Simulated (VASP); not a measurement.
# TiNi (Pm-3m) in VASP: single point with PBEsol

Aim: the single point of TiNi with PBEsol.

Everything below comes from runs of VASP 6.6.1. Logs are shortened: lines on timing, memory, paths and dates and some standing lists are left out, and cuts for length are marked.

## Step 1: The cell of the first run

It takes space group Pm-3m (No. 221, cubic). Conventional cell: a = 2.988 Å, b = 2.988 Å, c = 2.988 Å, α = 90.00°, β = 90.00°, γ = 90.00°. Ti (site symmetry m-3m) has 8 Ni at 2.59 Å and 6 Ti at 2.99 Å within 3.4 Å. Within 3.4 Å of Ni (site symmetry m-3m) lie 8 Ti at 2.59 Å and 6 Ni at 2.99 Å.

## Step 2: Single point, PBEsol, collinear spin, ferromagnetic start

INCAR reads:

```
  PREC = Accurate
  ENCUT = 600
  EDIFF = 1E-6
  ISMEAR = -1
  SIGMA = 0.1
  LREAL = False
  LASPH = True
  NELM = 200
  ALGO = Normal
  ISIF = 2
  LWAVE = False
  LCHARG = False
  ISPIN = 2
  MAGMOM = 0 1.5
  LORBIT = 11
  LMAXMIX = 4
  GGA = PS
  NBANDS = 22
  GGA_COMPAT = False
```

KPOINTS reads:

```
regular mesh
0
Gamma
  8 8 8
```

POSCAR reads:

```
TiNi
1.0
    2.9880660000      0.0000000000      0.0000000000
    0.0000000000      2.9880660000      0.0000000000
    0.0000000000      0.0000000000      2.9880660000
Ti Ni
1 1
Direct
    0.5000000000      0.5000000000      0.5000000000
    0.0000000000      0.0000000000      0.0000000000
```

Potentials or basis: VASP PAW PBE potentials, release 64 (Ti_sv, Ni).

Launch:

```bash
$ cat potpaw_PBE.64/Ti_sv/POTCAR potpaw_PBE.64/Ni/POTCAR > POTCAR
$ mpirun -np 1 vasp_std > vasp.out
```

OUTCAR:

```text
PREC = Accurate
   ENCUT = 600
   EDIFF = 1E-6
   ISMEAR = -1
   LREAL = False
   LASPH = True
   NELM = 200
   ISIF = 2
   ISPIN = 2
   LORBIT = 11
   GGA = PS

 ion  position               nearest neighbor table
   1  0.500  0.500  0.500-   2 2.59   2 2.59   2 2.59   2 2.59   2 2.59   2 2.59   2 2.59   2 2.59

   2  0.000  0.000  0.000-   1 2.59   1 2.59   1 2.59   1 2.59   1 2.59   1 2.59   1 2.59   1 2.59

  LATTYP: Found a simple cubic cell.
 ALAT       =     2.9880660000

  Lattice vectors:

 A1 = (   2.9880660000,   0.0000000000,   0.0000000000)
 A2 = (   0.0000000000,   2.9880660000,   0.0000000000)
 A3 = (   0.0000000000,   0.0000000000,   2.9880660000)

Analysis of symmetry for initial positions (statically):
=====================================================================
 Subroutine PRICEL returns:
 Original cell was already a primitive cell.

 Routine SETGRP: Setting up the symmetry group for a
 simple cubic supercell.

 Subroutine GETGRP returns: Found 48 space group operations
 (whereof 48 operations were pure point group operations)
 out of a pool of 48 trial point group operations.

The static configuration has the point symmetry O_h .

Analysis of symmetry for dynamics (positions and initial velocities):
=====================================================================
 Subroutine PRICEL returns:
 Original cell was already a primitive cell.

 Routine SETGRP: Setting up the symmetry group for a
 simple cubic supercell.

 Subroutine GETGRP returns: Found 48 space group operations
 (whereof 48 operations were pure point group operations)
 out of a pool of 48 trial point group operations.

The dynamic configuration has the point symmetry O_h .

Analysis of structural, dynamic, and magnetic symmetry:
=====================================================================
 Subroutine PRICEL returns:
 Original cell was already a primitive cell.

 Routine SETGRP: Setting up the symmetry group for a
 simple cubic supercell.

 Subroutine GETGRP returns: Found 48 space group operations
 (whereof 48 operations were pure point group operations)
 out of a pool of 48 trial point group operations.

The overall configuration has the point symmetry O_h .

 Subroutine INISYM returns: Found 48 space group operations
 (whereof 48 operations are pure point group operations),
 and found     1 'primitive' translations

----------------------------------------------------------------------------------------

                                     Primitive cell

  volume of cell :      26.6791

  direct lattice vectors                    reciprocal lattice vectors
     2.988066000  0.000000000  0.000000000     0.334664629  0.000000000  0.000000000
     0.000000000  2.988066000  0.000000000     0.000000000  0.334664629  0.000000000
     0.000000000  0.000000000  2.988066000     0.000000000  0.000000000  0.334664629

  length of vectors
     2.988066000  2.988066000  2.988066000     0.334664629  0.334664629  0.334664629

  position of ions in fractional coordinates (direct lattice)
     0.500000000  0.500000000  0.500000000
     0.000000000  0.000000000  0.000000000

  ion indices of the primitive-cell ions
   primitive index   ion index
                 1           1
                 2           2

----------------------------------------------------------------------------------------

 KPOINTS: regular mesh

Automatic generation of k-mesh.
 Grid dimensions read from file:
 generate k-points for:    8    8    8

 Generating k-lattice:

  Cartesian coordinates                     Fractional coordinates (reciprocal lattice)
     0.041833079  0.000000000  0.000000000     0.125000000  0.000000000  0.000000000
     0.000000000  0.041833079  0.000000000     0.000000000  0.125000000  0.000000000
     0.000000000  0.000000000  0.041833079     0.000000000  0.000000000  0.125000000

  Length of vectors
     0.041833079  0.041833079  0.041833079

  Shift w.r.t. Gamma in fractional coordinates (k-lattice)
     0.000000000  0.000000000  0.000000000

 Subroutine IBZKPT returns following result:
 ===========================================

 Found     35 irreducible k-points:

 Following reciprocal coordinates:
            Coordinates               Weight
  0.000000  0.000000  0.000000      1.000000
  0.125000  0.000000  0.000000      6.000000
  0.250000  0.000000  0.000000      6.000000
  0.375000  0.000000  0.000000      6.000000
  0.500000  0.000000  0.000000      3.000000
  0.125000  0.125000  0.000000     12.000000
[... 16 lines left out ...]
  0.375000  0.375000  0.125000     24.000000
  0.500000  0.375000  0.125000     24.000000
 [... further k-points ...]
   k-points           NKPTS =     35   k-points in BZ     NKDIM =     35   number of bands    NBANDS=     22
   number of dos      NEDOS =    301   number of ions     NIONS =      2
   total plane-waves  NPLWV =  13824
   dimension x,y,z NGX =    24 NGY =   24 NGZ =   24
   dimension x,y,z NGXF=    48 NGYF=   48 NGZF=   48
   ions per type =               1   1
   NGX,Y,Z   is equivalent  to a cutoff of  13.35, 13.35, 13.35 a.u.
   NGXF,Y,Z  is equivalent  to a cutoff of  26.71, 26.71, 26.71 a.u.
 SYSTEM =  unknown system
   PREC   = accura    normal or accurate (medium, high low for compatibility)
   ISTART =      0    job   : 0-new  1-cont  2-samecut
   ICHARG =      2    charge: 1-file 2-atom 10-const
   ISPIN  =      2    spin polarized calculation?
   LNONCOLLINEAR =      F non collinear calculations
   LSORBIT =      F    spin-orbit coupling
   LASPH  =      T    aspherical Exc in radial PAW
   ENCUT  =  600.0 eV  44.10 Ry    6.64 a.u.   5.97  5.97  5.97*2*pi/ulx,y,z
   NELM   =    200;   NELMIN=  2; NELMDL= -5     # of ELM steps
   EDIFF  = 0.1E-05   stopping-criterion for ELM
   LREAL  =      F    real-space projection
   EDIFFG = 0.1E-04   stopping-criterion for IOM
   NSW    =      0    number of steps for IOM
   IBRION =     -1    ionic relax: 0-MD 1-quasi-New 2-CG
   NFREE  =      0    steps in history (QN), initial steepest desc. (CG)
   ISIF   =      2    stress and relaxation
   ISYM   =      2    0-nonsym 1-usesym 2-fastsym
   POTIM  = 0.5000    time-step for ionic-motion
   TEBEG  =    0.0;   TEEND  =   0.0 temperature during run
   PSTRESS=    0.0 pullay stress
   NELECT =      22.0000    total number of electrons
   NUPDOWN=      -1.0000    fix difference up-down
   EMIN   =  10.00;   EMAX   =-10.00  energy-range for DOS
   EFERMI =   0.00;   METHOD = LEGACY
   ISMEAR =    -1;   SIGMA  =   0.10  broadening in eV -4-tet -1-fermi 0-gaus
   EFERMI_NEDOS =   21; number of points for ismear=-14 and -15
   IALGO  =     38    algorithm
   IMIX   =      4    mixing-type and parameters
     AMIX     =   0.40;   BMIX     =  1.00
     AMIX_MAG =   1.60;   BMIX_MAG =  1.00
  volume/ion in A,a.u.               =      13.34        90.02
  Fermi-wavevector in a.u.,A,eV,Ry     =   1.535178  2.901067 32.065843  2.356773
  Thomas-Fermi vector in A             =   2.642003
   LORBIT       =     11    0 simple, 1 ext, 2 COOP (PROOUT), +10 PAW based schemes
   GGA     = PS    functional components
   LHFCALC =     F    Hartree Fock is set to
   AEXX    =    0.0000 exact exchange contribution
   IVDW    =     0    specifies the selected vdW correction
   LEPSILON=     F    determine dielectric tensor
   LRPA    =     F    only Hartree local field effects (RPA)
 spin polarized calculation
  energy-cutoff  :      600.00
  volume of cell :       26.68
 maximum number of plane-waves:       912
 NGX is ok and might be reduce to    24

 number of electron      21.9999986 magnetization       0.0000139

 number of electron      21.9999986 magnetization      -0.0005730

 Free energy of the ion-electron system (eV)
  ---------------------------------------------------
  ext. energy  EPLUGINS =         0.00000000
  ---------------------------------------------------
  free energy    TOTEN  =       -15.24247109 eV

  energy without entropy =      -15.15232528  energy(sigma->0) =      -15.19739819

 E-fermi :   9.4357     XC(G=0): -12.6640

 val. band max:        9.3658141042   @ k =   0.3750   0.0000   0.0000
 cond. band min:       9.4377757406   @ k =   0.2500   0.0000   0.0000
 fundamental gap:      0.0719616365
 Fermi energy:         9.4356590450

 spin component 1

 k-point     1 :       0.0000    0.0000    0.0000
  band No.  band energies     occupation
      1     -47.4635      1.00000
      2     -23.6576      1.00000
      3     -23.6576      1.00000
      4     -23.6576      1.00000
      5       1.6356      1.00000
      6       5.5693      1.00000
[... 14 lines left out ...]
     21      28.0729      0.00000
     22      30.5301      0.00000
[... 552 lines left out ...]
  band No.  band energies     occupation
      1     -47.4022      1.00000
      2     -23.9142      1.00000
      3     -23.8677      1.00000
      4     -23.6516      1.00000
      5       5.2818      1.00000
      6       5.7893      1.00000
[... 14 lines left out ...]
     21      25.3644      0.00000
     22      29.4358      0.00000

 [... further k-points ...]

 spin component 2

 k-point     1 :       0.0000    0.0000    0.0000
  band No.  band energies     occupation
      1     -47.4637      1.00000
      2     -23.6579      1.00000
      3     -23.6579      1.00000
      4     -23.6579      1.00000
      5       1.6356      1.00000
      6       5.5695      1.00000
[... 14 lines left out ...]
     21      28.0731      0.00000
     22      30.5299      0.00000
[... 552 lines left out ...]
  band No.  band energies     occupation
      1     -47.4024      1.00000
      2     -23.9146      1.00000
      3     -23.8681      1.00000
      4     -23.6520      1.00000
      5       5.2818      1.00000
      6       5.7893      1.00000
[... 14 lines left out ...]
     21      25.3642      0.00000
     22      29.4355      0.00000

 [... further k-points ...]

------------------------ aborting loop because EDIFF is reached ----------------------------------------

  FORCE on cell =-STRESS in cart. coord.  units (eV):
  Direction    XX          YY          ZZ          XY          YZ          ZX
  --------------------------------------------------------------------------------------
  -------------------------------------------------------------------------------------
  Total       -0.5328493     -0.5328493     -0.5328493      0.0000000      0.0000000      0.0000000
  in kB      -31.9995882    -31.9995882    -31.9995882      0.0000000      0.0000000      0.0000000
  external PRESSURE =     -31.9995882 kB  Pullay stress =       0.0000000 kB

 VOLUME and BASIS-vectors are now :
 -----------------------------------------------------------------------------
  energy-cutoff  :      600.00
  volume of cell :       26.68
      direct lattice vectors                 reciprocal lattice vectors
     2.988066000  0.000000000  0.000000000     0.334664629  0.000000000  0.000000000
     0.000000000  2.988066000  0.000000000     0.000000000  0.334664629  0.000000000
     0.000000000  0.000000000  2.988066000     0.000000000  0.000000000  0.334664629

 POSITION                                       TOTAL-FORCE (eV/Angst)
 -----------------------------------------------------------------------------------
      1.49403      1.49403      1.49403         0.000000      0.000000      0.000000
      0.00000      0.00000      0.00000         0.000000      0.000000      0.000000
 -----------------------------------------------------------------------------------
    total drift:                                0.000000      0.000000     -0.000000

  FREE ENERGIE OF THE ION-ELECTRON SYSTEM (eV)
  ---------------------------------------------------
  free  energy   TOTEN  =       -15.2424710945 eV

  energy  without entropy=      -15.1523252778  energy(sigma->0) =      -15.19739819

 total charge

# of ion       s       p       d       tot
------------------------------------------
    1        2.242   6.168   1.855  10.264
    2        0.585   0.481   8.319   9.385
--------------------------------------------------
tot          2.827   6.648  10.173  19.649

 magnetization (x)

# of ion       s       p       d       tot
------------------------------------------
    1       -0.000  -0.000  -0.000  -0.000
    2        0.000  -0.000   0.000   0.000
--------------------------------------------------
tot          0.000  -0.000  -0.000  -0.000
```

Run time: 63 s. Hardware: 1 thread of Intel Xeon 8481C, shared host; peak memory 0.17 GiB.

What came out:

- Free energy: -15.2425 eV
- Pressure: -3.2 GPa
- Band gap on the k mesh: zero (filled and empty bands overlap)
- Net moment: 0.00 μB per cell
- Valence electrons inside the program's atomic spheres: Ti 10.26; Ni 9.38

Caveat: the cell stands under tension; the moments typed at the start vanished in this run; the PAW data sets were made with another functional, which shifts forces and pressure a little.

The gap in the log of VASP goes by the Fermi energy; the results here count the filled bands.